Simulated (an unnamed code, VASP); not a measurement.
**One calculation of Al3Cu, two programs**

File INCAR:

```
SYSTEM = Al3Cu
  PREC = Accurate
  ENCUT = 600
  EDIFF = 1E-6
  ISMEAR = 0
  SIGMA = 0.1
  LREAL = .False.
  LASPH = .True.
  NELM = 60
  ALGO = Fast
  ISIF = 3
  LWAVE = .False.
  LCHARG = .False.
  GGA = PS
  IBRION = 2
  NSW = 100
  EDIFFG = -0.005
```

KPOINTS

```
Automatic mesh
0
Gamma
  16 16 6
  0 0 0
```

File POSCAR:

```
Al3Cu
1.0
    2.7784054294      0.0000000000      0.0000000000
    0.0000000000      2.7784054294      0.0000000000
    0.0000000000      0.0000000000      7.5134034100
Al Cu
3 1
Direct
    0.0000000000      0.0000000000      0.5000000000
    0.5000000000      0.5000000000      0.2261155100
    0.5000000000      0.5000000000      0.7738844900
    0.0000000000      0.0000000000      0.0000000000
```

Input for the unnamed code:

```yaml
crystal:
  lattice:
    - [2.7784054294, 0.0, 0.0]
    - [0.0, 2.7784054294, 0.0]
    - [0.0, 0.0, 7.51340341]
  atoms:
    - { symbol: Al, position: [0.0, 0.0, 0.5] }
    - { symbol: Al, position: [0.5, 0.5, 0.22611551] }
    - { symbol: Al, position: [0.5, 0.5, 0.77388449] }
    - { symbol: Cu, position: [0.0, 0.0, 0.0] }
basis:
  ecutwfc: 420
kpoints:
  mp_grid: { grid: [16, 16, 6] }
hamiltonian:
  xc: pbesol
scf:
  occupations: { method: gaussian, width: 0.1 }
output:
  forces: true
  stress: true
  eigenvalues: true
relax:
  adjacent_minimum: "off"
  f_tol: 0.005
  max_steps: 80
  cell: { stress_tol: 0.05 }
```

Alike in both runs: task relaxation of cell and atoms; functional PBEsol; k mesh 16 × 16 × 6; occupations gaussian, width 0.1 eV; no spin polarisation.

|  | VASP | unnamed code |
| --- | --- | --- |
| version | VASP 6.6.1 | unnamed code |
| potentials or method | VASP PAW PBE potentials, release 64 (Al, Cu) | scalar-relativistic, plane waves, PAW |
| plane-wave cutoff (eV) | 600 | 420 |
| valence electrons in the cell | 20 | 28 |

VASP gave:

```
gap on the k mesh at the Fermi level, each at its own relaxed structure (eV)  : none
relaxed volume (Å³/atom)                                                      : 14.71
relaxed length of the cell vector where the two differ most in proportion (Å) : 7.608
```

Question: Estimate the unnamed code's values.

Answer: gap on the k mesh at the Fermi level, each at its own relaxed structure (eV): none; relaxed volume (Å³/atom): 14.69; relaxed length of the cell vector where the two differ most in proportion (Å): 7.603.

VASP's potentials were made for PBE, not for PBEsol. A gap of «none» marks a metal or a gap that the smearing closes. VASP's potentials hold 20 valence electrons a cell and the unnamed code's 28, so a difference there can come from the potentials and not from the codes.

How long it took:

|  | unnamed code | VASP |
| --- | --- | --- |
| wall time | 26 s | not given |
| run on | 2 threads | 1 core |
| processor | Arm Neoverse V1 | AMD EPYC 9R45 (Zen 5) |
| launch command | `dft run input.yaml --threads 2 --pin off --max-ram 6144MiB --backend cpu --events-out ev --progress --plain --runs-dir out` | `mpirun -np 1 vasp_std > vasp.out` |

Each time is that of a single run on a shared host, so it is rough. The unnamed code's time covers its whole relaxation, of 4 steps. The unnamed code was a development build.
